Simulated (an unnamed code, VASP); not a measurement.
# One calculation of Sc, two programs

```
Sc
1.0
     3.22958    0.00000    0.00000
    -1.61479    2.79690    0.00000
     0.00000    0.00000    4.98623
Sc
2
Direct
  0.33333 0.66667 0.25000
  0.66667 0.33333 0.75000
```

Alike in both runs: task relaxation of cell and atoms; functional LDA; k mesh 12 × 12 × 8; occupations fermi-dirac, width 0.15 eV; no spin polarisation.

|  | VASP | unnamed code |
| --- | --- | --- |
| version | VASP 6.6.1 | unnamed code |
| potentials or method | VASP PAW LDA potentials, release 64 (Sc_sv) | scalar-relativistic, plane waves, PAW |
| plane-wave cutoff (eV) | 600 | 420 |
| valence electrons in the cell | 22 | 22 |

```csv
,VASP,unnamed code,unnamed code less VASP
"gap on the k mesh at the Fermi level, each at its own relaxed structure (eV)",none,none,-
relaxed volume (Å³/atom),22.71,22.66,-0.052
relaxed length of the cell vector where the two differ most in proportion (Å),5.036,5.031,-0.0043
```

The unnamed code warns that its potentials were made for another functional, while VASP's fit it. LDA's correlation is that of Perdew and Zunger in VASP and of Perdew and Wang (1992) in the unnamed code. A gap of «none» marks a metal or a gap that the smearing closes.

Cost of the runs:

|  | VASP | unnamed code |
| --- | --- | --- |
| wall time | not given | 3.1 s |
| run on | 1 core | 4 threads |
| processor | Intel Xeon Platinum 8259CL (Skylake/Cascade Lake) | Intel Xeon 6975P-C (Granite Rapids) |
| launch command | `mpirun -np 1 vasp_std > vasp.out` | `dft run input.yaml --threads 4 --pin off --max-ram 10240MiB --backend cpu --events-out ev --progress --plain --runs-dir out` |

Each run was timed once on a shared host, so it is rough. The unnamed code's time covers its whole relaxation, of 5 steps. The unnamed code was a development build. These times show the scale of the cost.
